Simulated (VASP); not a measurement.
# HPb in VASP: a series of runs

HPb is run at these levels: PBEsol; tasks: relaxation of cell and atoms, single point.

All numbers are computed with VASP 6.6.1; they aren't measurements. Logs are shortened: lines on timing, memory, paths and dates and some standing lists are left out, and cuts for length are marked.

## Step 1: The cell of the first run

The cell holds a slab with vacuum, 4 atoms: a = 4.789 Å, b = 4.789 Å, c = 22.000 Å, α = 90.00°, β = 90.00°, γ = 120.00°.

## Step 2: Relaxation of cell and atoms, PBEsol

The input, INCAR:

```
SYSTEM = HPb
ALGO     = Normal         ! electronic algorithm
DIPOL    = 0.5 0.5 0.500
EDIFF    = 1E-7           ! SCF threshold, eV
EDIFFG   = -0.01          ! ionic threshold
ENCUT    = 600            ! plane-wave cutoff, eV
GGA      = PS             ! functional
IBRION   = 2              ! ionic algorithm
IDIPOL   = 3            
ISIF     = 3              ! what is computed and relaxed
ISMEAR   = -1             ! smearing method
LASPH    = .TRUE.         ! aspherical terms in the spheres
LCHARG   = .FALSE.        ! write CHGCAR
LDIPOL   = .TRUE.       
LREAL    = .FALSE.        ! projectors in reciprocal space
LWAVE    = .FALSE.        ! write WAVECAR
NELM     = 100            ! most SCF steps
NSW      = 80             ! ionic steps
PREC     = Accurate       ! precision mode
SIGMA    = 0.05           ! smearing width, eV
```

The input, KPOINTS:

```
k-points
0
G
  12 12 1
  0 0 0
```

The input, POSCAR:

```
HPb
1.0
    4.7888000000      0.0000000000      0.0000000000
   -2.3944000000      4.1472224536      0.0000000000
    0.0000000000      0.0000000000     22.0000000000
Pb H
2 2
Direct
    0.3333333333      0.6666666667      0.4800909091
    0.6666666667      0.3333333333      0.5199090909
    0.3333333333      0.6666666667      0.3996363636
    0.6666666667      0.3333333333      0.6003636364
```

Potentials or basis: VASP PAW PBE potentials, release 64 (Pb_d, H).

Run with:

```sh
$ cat potpaw_PBE.64/Pb_d/POTCAR potpaw_PBE.64/H/POTCAR > POTCAR
$ mpirun -np 1 vasp_std > vasp.out
```

OUTCAR:

```text
SYSTEM = HPb
   EDIFF = 1E-7
   EDIFFG = -0.01
   ENCUT = 600
   GGA = PS
   IBRION = 2
   ISIF = 3
   ISMEAR = -1
   LASPH = .TRUE.
   LREAL = .FALSE.
   NELM = 100
   NSW = 80
   PREC = Accurate

 ion  position               nearest neighbor table
   1  0.333  0.667  0.480-   3 1.77   2 2.90   2 2.90   2 2.90
   2  0.667  0.333  0.520-   4 1.77   1 2.90   1 2.90   1 2.90
   3  0.333  0.667  0.400-   1 1.77
   4  0.667  0.333  0.600-   2 1.77

  LATTYP: Found a hexagonal cell.
 ALAT       =     4.7888000000
 C/A-ratio  =     4.5940527898

  Lattice vectors:

 A1 = (   4.7888000000,   0.0000000000,   0.0000000000)
 A2 = (  -2.3944000000,   4.1472224536,   0.0000000000)
 A3 = (   0.0000000000,   0.0000000000,  22.0000000000)

Analysis of symmetry for initial positions (statically):
=====================================================================
 Subroutine PRICEL returns:
 Original cell was already a primitive cell.

 Routine SETGRP: Setting up the symmetry group for a
 hexagonal supercell.

 Subroutine GETGRP returns: Found 12 space group operations
 (whereof 12 operations were pure point group operations)
 out of a pool of 24 trial point group operations.

The static configuration has the point symmetry D_3d.

Analysis of symmetry for dynamics (positions and initial velocities):
=====================================================================
 Subroutine PRICEL returns:
 Original cell was already a primitive cell.

 Routine SETGRP: Setting up the symmetry group for a
 hexagonal supercell.

 Subroutine GETGRP returns: Found 12 space group operations
 (whereof 12 operations were pure point group operations)
 out of a pool of 24 trial point group operations.

The dynamic configuration has the point symmetry D_3d.

 Subroutine INISYM returns: Found 12 space group operations
 (whereof 12 operations are pure point group operations),
 and found     1 'primitive' translations

----------------------------------------------------------------------------------------

                                     Primitive cell

  volume of cell :     436.9248

  direct lattice vectors                    reciprocal lattice vectors
     4.788800000  0.000000000  0.000000000     0.208820581  0.120562619  0.000000000
    -2.394400000  4.147222454  0.000000000     0.000000000  0.241125238  0.000000000
     0.000000000  0.000000000 22.000000000     0.000000000  0.000000000  0.045454545

  length of vectors
     4.788800000  4.788800000 22.000000000     0.241125238  0.241125238  0.045454545

  position of ions in fractional coordinates (direct lattice)
     0.333333333  0.666666667  0.480090909
     0.666666667  0.333333333  0.519909091
     0.333333333  0.666666667  0.399636364
     0.666666667  0.333333333  0.600363636

  ion indices of the primitive-cell ions
   primitive index   ion index
                 1           1
                 2           2
                 3           3
                 4           4

----------------------------------------------------------------------------------------

 KPOINTS: k-points

Automatic generation of k-mesh.
 Grid dimensions read from file:
 generate k-points for:   12   12    1

 Generating k-lattice:

  Cartesian coordinates                     Fractional coordinates (reciprocal lattice)
     0.017401715  0.010046885  0.000000000     0.083333333 -0.000000000  0.000000000
     0.000000000  0.020093770  0.000000000     0.000000000  0.083333333  0.000000000
     0.000000000  0.000000000  0.045454545     0.000000000  0.000000000  1.000000000

  Length of vectors
     0.020093770  0.020093770  0.045454545

  Shift w.r.t. Gamma in fractional coordinates (k-lattice)
     0.000000000  0.000000000  0.000000000

 Subroutine IBZKPT returns following result:
 ===========================================

 Found     19 irreducible k-points:

 Following reciprocal coordinates:
            Coordinates               Weight
  0.000000  0.000000  0.000000      1.000000
  0.083333 -0.000000  0.000000      6.000000
  0.166667 -0.000000  0.000000      6.000000
  0.250000  0.000000  0.000000      6.000000
  0.333333 -0.000000  0.000000      6.000000
  0.416667 -0.000000  0.000000      6.000000
[... 11 lines left out ...]
  0.333333  0.250000  0.000000     12.000000
  0.333333  0.333333  0.000000      2.000000
   k-points           NKPTS =     19   k-points in BZ     NKDIM =     19   number of bands    NBANDS=     19
   number of dos      NEDOS =    301   number of ions     NIONS =      4
   total plane-waves  NPLWV = 288000
   dimension x,y,z NGX =    40 NGY =   40 NGZ =  180
   dimension x,y,z NGXF=    80 NGYF=   80 NGZF=  360
   ions per type =               2   2
   NGX,Y,Z   is equivalent  to a cutoff of  13.89, 13.89, 13.60 a.u.
   NGXF,Y,Z  is equivalent  to a cutoff of  27.77, 27.77, 27.20 a.u.
 SYSTEM =  HPb
   PREC   = accura    normal or accurate (medium, high low for compatibility)
   ISTART =      0    job   : 0-new  1-cont  2-samecut
   ICHARG =      2    charge: 1-file 2-atom 10-const
   ISPIN  =      1    spin polarized calculation?
   LNONCOLLINEAR =      F non collinear calculations
   LSORBIT =      F    spin-orbit coupling
   LASPH  =      T    aspherical Exc in radial PAW
   ENCUT  =  600.0 eV  44.10 Ry    6.64 a.u.   9.56  9.56 43.94*2*pi/ulx,y,z
   NELM   =    100;   NELMIN=  2; NELMDL= -5     # of ELM steps
   EDIFF  = 0.1E-06   stopping-criterion for ELM
   LREAL  =      F    real-space projection
   EDIFFG = -.1E-01   stopping-criterion for IOM
   NSW    =     80    number of steps for IOM
   IBRION =      2    ionic relax: 0-MD 1-quasi-New 2-CG
   NFREE  =      1    steps in history (QN), initial steepest desc. (CG)
   ISIF   =      3    stress and relaxation
   ISYM   =      2    0-nonsym 1-usesym 2-fastsym
   POTIM  = 0.5000    time-step for ionic-motion
   TEBEG  =    0.0;   TEEND  =   0.0 temperature during run
   PSTRESS=    0.0 pullay stress
   NELECT =      30.0000    total number of electrons
   NUPDOWN=      -1.0000    fix difference up-down
   EMIN   =  10.00;   EMAX   =-10.00  energy-range for DOS
   EFERMI =   0.00;   METHOD = LEGACY
   ISMEAR =    -1;   SIGMA  =   0.05  broadening in eV -4-tet -1-fermi 0-gaus
   EFERMI_NEDOS =   21; number of points for ismear=-14 and -15
   IALGO  =     38    algorithm
   IMIX   =      4    mixing-type and parameters
     AMIX     =   0.40;   BMIX     =  1.00
     AMIX_MAG =   1.60;   BMIX_MAG =  1.00
  volume/ion in A,a.u.               =     109.23       737.13
  Fermi-wavevector in a.u.,A,eV,Ry     =   0.670368  1.266811  6.114359  0.449393
  Thomas-Fermi vector in A             =   1.745864
   LORBIT       =      0    0 simple, 1 ext, 2 COOP (PROOUT), +10 PAW based schemes
   GGA     = PS    functional components
   LHFCALC =     F    Hartree Fock is set to
   AEXX    =    0.0000 exact exchange contribution
   IVDW    =     0    specifies the selected vdW correction
   LEPSILON=     F    determine dielectric tensor
   LRPA    =     F    only Hartree local field effects (RPA)
 conjugate gradient relaxation of ions
 non-spin polarized calculation
  energy-cutoff  :      600.00
  volume of cell :      436.92
 maximum number of plane-waves:     14655
 NGX is ok and might be reduce to    40
   NGX = 19   NGY = 19   NGZ = 87

 dipolmoment           0.000000      0.000000      0.000000 electrons x Angstroem

--------------------------------------- Ionic step        1  -------------------------------------------

 number of electron      29.9999996 magnetization

 Free energy of the ion-electron system (eV)
  ---------------------------------------------------
  ext. energy  EPLUGINS =         0.00000000
  ---------------------------------------------------
  free energy    TOTEN  =       -12.51979164 eV

  energy without entropy =      -12.51813365  energy(sigma->0) =      -12.51896265

------------------------ aborting loop because EDIFF is reached ----------------------------------------

  FORCE on cell =-STRESS in cart. coord.  units (eV):
  Direction    XX          YY          ZZ          XY          YZ          ZX
  --------------------------------------------------------------------------------------
  -------------------------------------------------------------------------------------
  Total        1.0250554      1.0250554      0.9791406      0.0000000      0.0000000     -0.0000000
  in kB        3.7588171      3.7588171      3.5904503      0.0000000      0.0000000     -0.0000000
  external PRESSURE =       3.7026948 kB  Pullay stress =       0.0000000 kB
[... 95 lines left out ...]
  FREE ENERGIE OF THE ION-ELECTRON SYSTEM (eV)
  ---------------------------------------------------
  free  energy   TOTEN  =       -12.5417275959 eV

  energy  without entropy=      -12.5400158596  energy(sigma->0) =      -12.54087173

[... ionic steps 4 to 7 ...]

--------------------------------------- Ionic step        8  -------------------------------------------

 number of electron      30.0000004 magnetization

------------------------ aborting loop because EDIFF is reached ----------------------------------------
[... 27 lines left out ...]
  FREE ENERGIE OF THE ION-ELECTRON SYSTEM (eV)
  ---------------------------------------------------
  free  energy   TOTEN  =       -12.5512704052 eV

  energy  without entropy=      -12.5494910412  energy(sigma->0) =      -12.55038072

 dipolmoment          -0.000000     -0.000000      0.000000 electrons x Angstroem

--------------------------------------- Ionic step        9  -------------------------------------------

 number of electron      30.0000003 magnetization

------------------------ aborting loop because EDIFF is reached ----------------------------------------
[... 33 lines left out ...]
--------------------------------------- Ionic step       10  -------------------------------------------

 number of electron      30.0000003 magnetization

 dipolmoment           0.000000      0.000000     -0.000000 electrons x Angstroem

 Free energy of the ion-electron system (eV)
  ---------------------------------------------------
  ext. energy  EPLUGINS =         0.00000000
  ---------------------------------------------------
  free energy    TOTEN  =       -12.55129815 eV

  energy without entropy =      -12.54952010  energy(sigma->0) =      -12.55040912

 E-fermi :  -3.2352     XC(G=0):  -2.2301

 val. band max:       -3.2654629656   @ k =   0.0000   0.0000   0.0000
 cond. band min:      -2.8911644182   @ k =   0.0833  -0.0000   0.0000
 fundamental gap:      0.3742985474
 Fermi energy:        -3.2352155541

 k-point     1 :       0.0000    0.0000    0.0000
  band No.  band energies     occupation
      1     -20.1026      2.00000
      2     -20.1026      2.00000
      3     -19.9519      2.00000
      4     -19.9519      2.00000
      5     -19.9474      2.00000
      6     -19.7952      2.00000
[... 407 lines left out ...]
     18       0.8540      0.00000
     19       1.8147      0.00000

------------------------ aborting loop because EDIFF is reached ----------------------------------------

 vacuum level on the upper side and lower side of the slab       (xc-potential included)        -0.006        -0.006

  FORCE on cell =-STRESS in cart. coord.  units (eV):
  Direction    XX          YY          ZZ          XY          YZ          ZX
  --------------------------------------------------------------------------------------
  -------------------------------------------------------------------------------------
  Total       -0.0207641     -0.0207641      0.0004583      0.0000000      0.0000000      0.0000000
  in kB       -0.0725041     -0.0725041      0.0016004      0.0000000      0.0000000      0.0000000
  external PRESSURE =      -0.0478026 kB  Pullay stress =       0.0000000 kB
[... 19 lines left out ...]
  FREE ENERGIE OF THE ION-ELECTRON SYSTEM (eV)
  ---------------------------------------------------
  free  energy   TOTEN  =       -12.5512981489 eV

  energy  without entropy=      -12.5495200966  energy(sigma->0) =      -12.55040912

 reached required accuracy - stopping structural energy minimisation

 vacuum level on the upper side and lower side of the slab         1.637         1.637
```

Wall time 24 min (1 thread of Intel Xeon 6975P-C (Granite Rapids), shared host); peak memory 0.75 GiB.

Results:

```yaml
Free_energy: -12.5513 eV
Relaxed_cell: a = 4.912 Å, b = 4.912 Å, c = 21.955 Å, α = 90.00°, β = 90.00°, γ = 120.00°
Space_group_after_relaxing_to_0.1_Å: P-3m1 (No. 164)
Energy_gained_by_relaxing: 7.9 meV/atom
Ionic_steps: 10
Largest_force_after_relaxing: 0.005 eV/Å
Band_gap_on_the_k_mesh: zero (filled and empty bands touch)
```

Forces in eV/Å, atoms in the order of the input:
```
Pb   0.000  0.000  0.005
Pb   0.000  0.000 -0.005
H    0.000  0.000 -0.005
H    0.000  0.000  0.005
```

Step by step:
```csv
step,energy change (eV),largest force (eV/Å),pressure (GPa),volume (Å³)
1,0.0000,0.2658,0.37,436.92
2,-0.0218,0.1680,0.03,453.08
3,-0.0219,0.1440,0.05,452.10
4,-0.0286,0.1028,-0.02,459.08
5,-0.0286,0.1079,-0.02,459.24
6,-0.0298,0.0793,-0.02,459.25
7,-0.0315,0.0123,-0.01,459.29
8,-0.0315,0.0126,-0.01,459.29
9,-0.0315,0.0277,0.01,458.27
10,-0.0315,0.0048,0.00,458.84
```

Final structure:
```
CELL_PARAMETERS angstrom
4.91248 0.00000 0.00000
-2.45624 4.25433 0.00000
0.00000 0.00000 21.95484
ATOMIC_POSITIONS crystal
Pb 0.33333 0.66667 0.48135
Pb 0.66667 0.33333 0.51865
H 0.33333 0.66667 0.39939
H 0.66667 0.33333 0.60061
```

Caveat: the PAW data sets were made with another functional, which shifts forces and pressure a little; spin-orbit coupling is left out, which moves the levels of the heavy elements.

(Part 1 of 2 ends here.)
